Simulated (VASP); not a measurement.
Write the native input for VASP 6.6.1 that does the following.

```yaml
Task: single point
Functional: LDA
Potentials_or_basis: VASP PAW LDA potentials, release 64 (C, Ba_sv)
Cutoff: 520 eV
k_mesh: 10 × 10 × 10
Occupations: fermi-dirac, width 0.05 eV
Spin: no spin polarisation
Dipole_correction: no
k_mesh_for_the_DOS: 15 × 15 × 15
Occupations_for_the_DOS: tetrahedron
Further_INCAR_settings: ALGO = Normal; EDIFF = 1e-06
```

Crystal: Ba2C (CdCl2 type).

```
C Ba
1.0
     2.00066   -1.15508    7.06409
     0.00000    2.31016    7.06409
    -2.00066   -1.15508    7.06409
C Ba
1 2
Cartesian
  0.0000 0.0000 0.0000
  0.0000 0.0000 5.5624
  0.0000 0.0000 15.6298
```

The input as run:

POSCAR

```
Ba2C
1.0
    2.0006562947     -1.1550794503      7.0640933612
    0.0000000000      2.3101589006      7.0640933612
   -2.0006562947     -1.1550794503      7.0640933612
C Ba
1 2
Direct
    0.0000000000      0.0000000000      0.0000000000
    0.2624752085      0.2624752085      0.2624752085
    0.7375247915      0.7375247915      0.7375247915
```

INCAR.step1

```
SYSTEM = Ba2C
PREC = Accurate
ENCUT = 520
EDIFF = 1E-6
ISMEAR = -1
SIGMA = 0.05
LREAL = .FALSE.
LASPH = .TRUE.
NELM = 60
ALGO = Normal
ISIF = 2
LWAVE = .FALSE.
LCHARG = .TRUE.
GGA = CA
NBANDS = 19
```

KPOINTS.step1

```
Automatic mesh
0
G
  10 10 10
  0 0 0
```

INCAR.step2

```
SYSTEM = Ba2C
PREC = Accurate
ENCUT = 520
EDIFF = 1E-6
ISMEAR = -5
SIGMA = 0.05
LREAL = .FALSE.
LASPH = .TRUE.
NELM = 60
ALGO = Normal
ISIF = 2
LWAVE = .FALSE.
LCHARG = .FALSE.
GGA = CA
LORBIT = 11
NEDOS = 1001
ICHARG = 11
```

KPOINTS.step2

```
Automatic mesh
0
G
  15 15 15
  0 0 0
```

Potentials or basis: VASP PAW LDA potentials, release 64 (C, Ba_sv).

Launch:

```sh
$ cat potpaw_LDA.64/C/POTCAR potpaw_LDA.64/Ba_sv/POTCAR > POTCAR
$ cp INCAR.step1 INCAR
$ cp KPOINTS.step1 KPOINTS
$ mpirun -np 1 vasp_std > vasp.out
$ cp INCAR.step2 INCAR
$ cp KPOINTS.step2 KPOINTS
$ mpirun -np 1 vasp_std > vasp.out
```

It gave:

```yaml
Valence_electrons_inside_the_program's_atomic_spheres: C 2.23; Ba 8.10
```

It took 40 min on 1 thread of Intel Xeon 8481C, with other jobs on the host, peak memory 0.72 GiB.
